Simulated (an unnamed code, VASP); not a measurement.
**CdTe in VASP and in the unnamed code**

```
CELL_PARAMETERS angstrom
0.01805 3.25951 3.22616
3.25951 0.01805 3.22616
3.27756 3.27756 0.00000
ATOMIC_POSITIONS crystal
Cd 0.00116 0.00116 0.99884
Te 0.24884 0.24884 0.25116
```

Change from the starting cell: strained cell.

Alike in both runs: task relaxation of the atoms; functional PBEsol; k mesh 6 × 6 × 6; occupations gaussian, width 0.02 eV; no spin polarisation.

|  | VASP | unnamed code |
| --- | --- | --- |
| version | VASP 6.6.1 | unnamed code |
| potentials or method | VASP PAW PBE potentials, release 64 (Cd, Te) | scalar-relativistic, plane waves, PAW |
| plane-wave cutoff (eV) | 450 | 600 |
| valence electrons in the cell | 18 | 36 |

|  | VASP | unnamed code | unnamed code less VASP |
| --- | --- | --- | --- |
| gap on the k mesh at the Fermi level, each at its own relaxed structure (eV) | 0.62 | 0.62 | -0.002 |

VASP's potentials were made for PBE, not for PBEsol. VASP's potentials hold 18 valence electrons a cell and the unnamed code's 36, so a difference there can come from the potentials and not from the codes. The unnamed code's warnings: stress scf threshold loose.

Neither program's run includes spin-orbit coupling.

Run times:

- unnamed code: 5.3 s of wall time on 4 threads of an Intel Xeon Platinum 8259CL (Skylake/Cascade Lake), started by `dft run input.yaml --threads 4 --pin off --max-ram 8192MiB --backend cpu --events-out ev --progress --plain --runs-dir out`.

Each run was timed once on a host shared with other jobs, which can slow it. The unnamed code's time covers its whole relaxation, of 2 steps. The unnamed code was a development build. These times show the scale of the cost.
